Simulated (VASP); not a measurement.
# ZnO (P6_3mc) in VASP: a series of runs

The runs below take ZnO through vibrations by perturbation theory, with LDA.

Everything below comes from runs of VASP 6.6.1. Logs are shortened: lines on timing, memory, paths and dates and some standing lists are left out, and cuts for length are marked.

### Step 1. The cell of the first run

Symmetry: P6_3mc, No. 186, hexagonal system. Conventional cell: a = 3.187 Å, b = 3.187 Å, c = 5.152 Å, α = 90.00°, β = 90.00°, γ = 120.00°. Within 2.6 Å of Zn (site symmetry 3m) lie 4 O at 1.94 to 1.95 Å. O (site symmetry 3m) has 4 Zn at 1.94 to 1.95 Å within 2.6 Å.

### Step 2. Vibrations by perturbation theory, LDA

INCAR reads:

```
SYSTEM = ZnO
PREC = Accurate
ENCUT = 520
EDIFF = 1E-8
ISMEAR = 0
SIGMA = 0.01
LREAL = .False.
LASPH = .True.
NELM = 60
ALGO = Normal
ISIF = 2
LWAVE = .False.
LCHARG = .False.
NBANDS = 26
IBRION = 8
NSW = 1
```

KPOINTS reads:

```
Automatic mesh
0
Gamma
  8 8 4
  0 0 0
```

POSCAR reads:

```
ZnO
1.0
    3.1871002602      0.0000000000      0.0000000000
   -1.5935501301      2.7601097897      0.0000000000
    0.0000000000      0.0000000000      5.1524616810
Zn O
2 2
Direct
    0.3333333333      0.6666666667      0.5002871609
    0.6666666667      0.3333333333      0.0002871609
    0.6666666667      0.3333333333      0.3787228391
    0.3333333333      0.6666666667      0.8787228391
```

Potentials or basis: VASP PAW LDA potentials, release 64 (Zn, O).

Launch:

```sh
$ cat potpaw_LDA.64/Zn/POTCAR potpaw_LDA.64/O/POTCAR > POTCAR
$ mpirun -np 1 vasp_std > vasp.out
```

OUTCAR:

```text
SYSTEM = ZnO
   PREC = Accurate
   ENCUT = 520
   EDIFF = 1E-8
   ISMEAR = 0
   LREAL = .False.
   LASPH = .True.
   NELM = 60
   ISIF = 2
   IBRION = 8
   NSW = 1

 ion  position               nearest neighbor table
   1  0.333  0.667  0.500-   3 1.94   3 1.94   3 1.94   4 1.95
   2  0.667  0.333  0.000-   4 1.94   4 1.94   4 1.94   3 1.95
   3  0.667  0.333  0.379-   1 1.94   1 1.94   1 1.94   2 1.95
   4  0.333  0.667  0.879-   2 1.94   2 1.94   2 1.94   1 1.95

  LATTYP: Found a hexagonal cell.
 ALAT       =     3.1871002602
 C/A-ratio  =     1.6166613098

  Lattice vectors:

 A1 = (   3.1871002602,   0.0000000000,   0.0000000000)
 A2 = (  -1.5935501301,   2.7601097897,   0.0000000000)
 A3 = (   0.0000000000,   0.0000000000,   5.1524616810)

Analysis of symmetry for initial positions (statically):
=====================================================================
 Subroutine PRICEL returns:
 Original cell was already a primitive cell.

 Routine SETGRP: Setting up the symmetry group for a
 hexagonal supercell.

 Subroutine GETGRP returns: Found 12 space group operations
 (whereof  6 operations were pure point group operations)
 out of a pool of 24 trial point group operations.

The static configuration has the point symmetry C_3v.
 The point group associated with its full space group is C_6v.

Analysis of symmetry for dynamics (positions and initial velocities):
=====================================================================
 Subroutine PRICEL returns:
 Original cell was already a primitive cell.

 Routine SETGRP: Setting up the symmetry group for a
 hexagonal supercell.

 Subroutine GETGRP returns: Found 12 space group operations
 (whereof  6 operations were pure point group operations)
 out of a pool of 24 trial point group operations.

The dynamic configuration has the point symmetry C_3v.
 The point group associated with its full space group is C_6v.

 Subroutine INISYM returns: Found 12 space group operations
 (whereof  6 operations are pure point group operations),
 and found     1 'primitive' translations

----------------------------------------------------------------------------------------

                                     Primitive cell

  volume of cell :      45.3249

  direct lattice vectors                    reciprocal lattice vectors
     3.187100260  0.000000000  0.000000000     0.313764839  0.181152214  0.000000000
    -1.593550130  2.760109790  0.000000000     0.000000000  0.362304429  0.000000000
     0.000000000  0.000000000  5.152461681     0.000000000  0.000000000  0.194081987

  length of vectors
     3.187100260  3.187100260  5.152461681     0.362304429  0.362304429  0.194081987

  position of ions in fractional coordinates (direct lattice)
     0.333333333  0.666666667  0.500287161
     0.666666667  0.333333333  0.000287161
     0.666666667  0.333333333  0.378722839
     0.333333333  0.666666667  0.878722839

  ion indices of the primitive-cell ions
   primitive index   ion index
                 1           1
                 2           2
                 3           3
[... 116 lines left out ...]
 Free energy of the ion-electron system (eV)
  ---------------------------------------------------
  ext. energy  EPLUGINS =         0.00000000
  ---------------------------------------------------
  free energy    TOTEN  =       -21.15618429 eV

  energy without entropy =      -21.15618429  energy(sigma->0) =      -21.15618429

 E-fermi :   1.4547     XC(G=0): -11.7253

 val. band max:        1.3516120941   @ k =   0.0000   0.0000   0.0000
 cond. band min:       2.1606826126   @ k =   0.0000   0.0000   0.0000
 fundamental gap:      0.8090705186
 Fermi energy:         1.4546811933

 k-point     1 :       0.0000    0.0000    0.0000
  band No.  band energies     occupation
      1     -16.8729      2.00000
      2     -16.0299      2.00000
      3      -4.7732      2.00000
      4      -4.6808      2.00000
      5      -4.6808      2.00000
      6      -4.6422      2.00000
[... 685 lines left out ...]
     25      15.1515      0.00000
     26      15.1515      0.00000

 [... further k-points ...]
[... 5 lines left out ...]
  --------------------------------------------------------------------------------------
  -------------------------------------------------------------------------------------
  Total        0.3750827      0.3750827      0.3677893      0.0000000      0.0000000      0.0000000
  in kB       13.2586946     13.2586946     13.0008832      0.0000000      0.0000000      0.0000000
  external PRESSURE =      13.1727575 kB  Pullay stress =       0.0000000 kB

 VOLUME and BASIS-vectors are now :
 -----------------------------------------------------------------------------
  energy-cutoff  :      520.00
  volume of cell :       45.32
      direct lattice vectors                 reciprocal lattice vectors
     3.187100260  0.000000000  0.000000000     0.313764839  0.181152214  0.000000000
    -1.593550130  2.760109790  0.000000000     0.000000000  0.362304429  0.000000000
     0.000000000  0.000000000  5.152461681     0.000000000  0.000000000  0.194081987

 POSITION                                       TOTAL-FORCE (eV/Angst)
 -----------------------------------------------------------------------------------
     -0.00000      1.84007      2.57771        -0.000000      0.000000      0.001503
      1.59355      0.92004      0.00148         0.000000      0.000000      0.001503
      1.59355      0.92004      1.95135        -0.000000      0.000000     -0.001503
     -0.00000      1.84007      4.52759         0.000000     -0.000000     -0.001503
 -----------------------------------------------------------------------------------
    total drift:                                0.000001      0.000001      0.000018

  FREE ENERGIE OF THE ION-ELECTRON SYSTEM (eV)
  ---------------------------------------------------
  free  energy   TOTEN  =       -21.1561842886 eV

  energy  without entropy=      -21.1561842886  energy(sigma->0) =      -21.15618429

[... ionic steps 2 to 9 ...]

--------------------------------------- Ionic step       10  -------------------------------------------

------------------------ aborting loop because EDIFF is reached ----------------------------------------

[... ionic steps 11 to 11 ...]

--------------------------------------- Ionic step       12  -------------------------------------------

 Free energy of the ion-electron system (eV)
  ---------------------------------------------------
  ---------------------------------------------------
  free energy    TOTEN  =        -0.37135719 eV

  energy without entropy =       -0.37135719

------------------------ aborting loop because EDIFF is reached ----------------------------------------

 INTERNAL STRAIN TENSOR  FOR ION    3  DIRECTION 3   (eV/Angst):
 -----------------------------------------------------------------------------
     5.37764  0.00000 -0.00000
     0.00000  5.37764  0.00000
     0.00000 -0.00000-10.47207

 INTERNAL STRAIN TENSOR FOR ION    4 for displacements in x,y,z  (eV/Angst):
          X           Y           Z          XY          YZ          ZX
  --------------------------------------------------------------------------------
  x    -0.00000     0.00000    -0.00000    -9.28235    -0.00000     5.16023
  y    -9.28235     9.28235     0.00000     0.00000     5.44182     0.00000
  z     5.37764     5.37764   -10.47207     0.00000    -0.00000     0.00000

 SECOND DERIVATIVES (NOT SYMMETRIZED)
 ------------------------------------
               1X          1Y          1Z          2X          2Y          2Z          3X          3Y          3Z          4X          4Y          4Z
  1X    -8.715897   -0.000000    0.000000    0.374757    0.000000    0.000000    8.373443    0.000000    0.000000   -0.032303   -0.000000   -0.000000
  1Y     0.000000   -8.715897    0.000000    0.000000    0.374757    0.000000    0.000000    8.373443    0.000000    0.000000   -0.032303    0.000000
  1Z     0.000000    0.000000  -12.725462    0.000000    0.000000    5.117157    0.000000    0.000000    1.749510    0.000000   -0.000000    5.858794
  2X     0.374757    0.000000   -0.000000   -8.715897   -0.000000    0.000000   -0.032303    0.000000    0.000000    8.373443    0.000000    0.000000
  2Y    -0.000000    0.374757    0.000000    0.000000   -8.715897    0.000000    0.000000   -0.032303   -0.000000   -0.000000    8.373443   -0.000000
  2Z     0.000000   -0.000000    5.117157    0.000000    0.000000  -12.725462    0.000000    0.000000    5.858794    0.000000   -0.000000    1.749510
  3X     8.367825    0.000000    0.000000   -0.046678    0.000000    0.000000   -9.328634    0.000000    0.000000    1.007487    0.000000    0.000000
  3Y     0.000000    8.367825    0.000000    0.000000   -0.046678    0.000000    0.000000   -9.328634    0.000000    0.000000    1.007487    0.000000
  3Z     0.000000    0.000000    1.687937    0.000000    0.000000    5.926512    0.000000    0.000000  -12.926842    0.000000   -0.000000    5.312393
  4X    -0.046678    0.000000    0.000000    8.367825    0.000000   -0.000000    1.007487    0.000000   -0.000000   -9.328634   -0.000000    0.000000
  4Y     0.000000   -0.046678    0.000000    0.000000    8.367825   -0.000000    0.000000    1.007487    0.000000    0.000000   -9.328634    0.000000
  4Z     0.000000    0.000000    5.926512    0.000000    0.000000    1.687937   -0.000000    0.000000    5.312393    0.000000   -0.000000  -12.926842

 Eigenvectors and eigenvalues of the dynamical matrix
 ----------------------------------------------------

   1 f  =   16.828499 THz   105.736580 2PiTHz  561.338317 cm-1    69.597050 meV
             X         Y         Z           dx          dy          dz
     -0.000000  1.840073  2.577710    -0.000000   -0.000000   -0.101924
      1.593550  0.920037  0.001480     0.000000    0.000000    0.101924
      1.593550  0.920037  1.951355     0.000000    0.000000   -0.699722
     -0.000000  1.840073  4.527586    -0.000000   -0.000000    0.699722
[... 71 lines left out ...]
  12 f/i=    0.006004 THz     0.037722 2PiTHz    0.200258 cm-1     0.024829 meV
             X         Y         Z           dx          dy          dz
     -0.000000  1.840073  2.577710    -0.548639    0.317038   -0.000000
      1.593550  0.920037  0.001480    -0.548639    0.317038   -0.000000
      1.593550  0.920037  1.951355    -0.271714    0.157013   -0.000000
     -0.000000  1.840073  4.527586    -0.271714    0.157013   -0.000000

--------------------------------------------------------------------------------------------------------

 ELASTIC MODULI CONTR FROM IONIC RELAXATION (kBar)
 Direction    XX          YY          ZZ          XY          YZ          ZX
 --------------------------------------------------------------------------------
 XX        -867.6866    329.7847    524.2069      0.0000      0.0000     -0.0000
 YY         329.7847   -867.6866    524.2069     -0.0000     -0.0000      0.0000
 ZZ         524.2069    524.2069  -1021.7209      0.0000      0.0000     -0.0000
 XY           0.0000     -0.0000      0.0000   -598.7357      0.0000      0.0000
 YZ          -0.0000     -0.0000      0.0000      0.0000   -233.8042     -0.0000
 ZX          -0.0000      0.0000     -0.0000      0.0000     -0.0000   -229.8778
 --------------------------------------------------------------------------------
```

Wall time 3.1 min (1 thread of AMD EPYC 9R45 (Zen 5), shared host); peak memory 0.36 GiB.

Results:

| Item | Value |
| --- | --- |
| Highest phonon frequency at Γ, LO-TO splitting left out | 561 cm⁻¹ |

Phonon frequencies in cm⁻¹ (negative: imaginary):
```tsv
q point	frequencies
(0.000, 0.000, 0.000)	0 0 0 89 89 263 401 420 420 453 453 561
```

Caveat: the cell stands under pressure or tension, which shifts response properties.

### Step 3. Vibrations by perturbation theory, LDA (11.50 Å³/atom)

This run uses another cell than the first one, of 11.50 Å³/atom.

INCAR reads:

```
  PREC = Accurate
  ENCUT = 520
  EDIFF = 1E-8
  ISMEAR = 0
  SIGMA = 0.01
  LREAL = F
  LASPH = T
  NELM = 60
  ALGO = Normal
  ISIF = 2
  LWAVE = F
  LCHARG = F
  GGA = CA
  IBRION = 8
  NSW = 1
```

KPOINTS reads:

```
regular mesh
0
Gamma
  8 8 4
```

POSCAR reads:

```
ZnO
1.0
    3.2029567414      0.0000000000      0.0000000000
   -1.6014783707      2.7738419053      0.0000000000
    0.0000000000      0.0000000000      5.1780962407
Zn O
2 2
Direct
    0.3333333333      0.6666666667      0.5002871609
    0.6666666667      0.3333333333      0.0002871609
    0.6666666667      0.3333333333      0.3787228391
    0.3333333333      0.6666666667      0.8787228391
```

Potentials or basis: VASP PAW LDA potentials, release 64 (Zn, O).

Launch:

```sh
$ cat potpaw_LDA.64/Zn/POTCAR potpaw_LDA.64/O/POTCAR > POTCAR
$ mpirun -np 1 vasp_std > vasp.out
```

OUTCAR:

```text
PREC = Accurate
   ENCUT = 520
   EDIFF = 1E-8
   ISMEAR = 0
   LREAL = F
   LASPH = T
   NELM = 60
   ISIF = 2
   GGA = CA
   IBRION = 8
   NSW = 1

 ion  position               nearest neighbor table
   1  0.333  0.667  0.500-   3 1.95   3 1.95   3 1.95   4 1.96
   2  0.667  0.333  0.000-   4 1.95   4 1.95   4 1.95   3 1.96
   3  0.667  0.333  0.379-   1 1.95   1 1.95   1 1.95   2 1.96
   4  0.333  0.667  0.879-   2 1.95   2 1.95   2 1.95   1 1.96

  LATTYP: Found a hexagonal cell.
 ALAT       =     3.2029567414
[... 880 lines left out ...]
  4Z    -0.000000    0.000000    5.437508    0.000000    0.000000    1.720400    0.000000    0.000000    5.187538    0.000000    0.000000  -12.345446

 Eigenvectors and eigenvalues of the dynamical matrix
 ----------------------------------------------------

   1 f  =   16.476984 THz   103.527944 2PiTHz  549.613027 cm-1    68.143300 meV
             X         Y         Z           dx          dy          dz
     -0.000000  1.849228  2.590535    -0.000000   -0.000000   -0.093294
      1.601478  0.924614  0.001487     0.000000    0.000000    0.093294
      1.601478  0.924614  1.961063     0.000000    0.000000   -0.700925
     -0.000000  1.849228  4.550111    -0.000000   -0.000000    0.700925
[... 71 lines left out ...]
  12 f/i=    0.010684 THz     0.067131 2PiTHz    0.356390 cm-1     0.044187 meV
             X         Y         Z           dx          dy          dz
     -0.000000  1.849228  2.590535     0.077643    0.628754   -0.000000
      1.601478  0.924614  0.001487     0.077643    0.628754   -0.000000
      1.601478  0.924614  1.961063     0.038491    0.311702   -0.000000
     -0.000000  1.849228  4.550111     0.038491    0.311702   -0.000000

--------------------------------------------------------------------------------------------------------

 ELASTIC MODULI CONTR FROM IONIC RELAXATION (kBar)
 Direction    XX          YY          ZZ          XY          YZ          ZX
 --------------------------------------------------------------------------------
 XX        -770.9955    298.4131    460.1780     -0.0000     -0.0000      0.0000
 YY         298.4131   -770.9955    460.1780      0.0000      0.0000     -0.0000
 ZZ         460.1780    460.1780   -896.1984     -0.0000     -0.0000      0.0000
 XY          -0.0000      0.0000     -0.0000   -534.7043      0.0000     -0.0000
 YZ          -0.0000      0.0000     -0.0000      0.0000   -205.2866      0.0000
 ZX           0.0000     -0.0000      0.0000     -0.0000      0.0000   -201.0357
 --------------------------------------------------------------------------------
```

OSZICAR:

```text
N       E                     dE             d eps       ncg     rms          rms(c)
DAV:   1     0.279032789211E+03    0.27903E+03   -0.18979E+04  1344   0.241E+03
DAV:   2     0.430606975309E+01   -0.27473E+03   -0.26540E+03  1410   0.440E+02
[... 76 lines left out ...]
RMM:  10    -0.371138817898E+00   -0.21467E-06    0.10460E-07  2455   0.235E-04    0.404E-05
RMM:  11    -0.371138774312E+00    0.43586E-07    0.14277E-08  2390   0.835E-05    0.152E-05
RMM:  12    -0.371138697602E+00    0.76710E-07    0.57015E-09  2636   0.461E-05    0.560E-06
RMM:  13    -0.371138727248E+00   -0.29646E-07   -0.56228E-09  2485   0.154E-05    0.314E-06
RMM:  14    -0.371138755217E+00   -0.27969E-07   -0.15845E-09  2383   0.582E-06    0.574E-07
RMM:  15    -0.371138757890E+00   -0.26726E-08   -0.13413E-09  1628   0.180E-06    0.312E-07
 Linear response finished
```

It took 2.8 min on 1 thread of AMD EPYC 9R45 (Zen 5), shared host; peak memory 0.38 GiB.

What came out:

```yaml
Highest_phonon_frequency_at_Γ_LO-TO_splitting_left_out: 550 cm⁻¹
```

Phonon frequencies in cm⁻¹ (negative: imaginary):
```tsv
q point	frequencies
(0.000, 0.000, 0.000)	0 0 0 93 93 259 389 408 408 440 440 550
```

Caveat: the cell stands under pressure or tension, which shifts response properties.
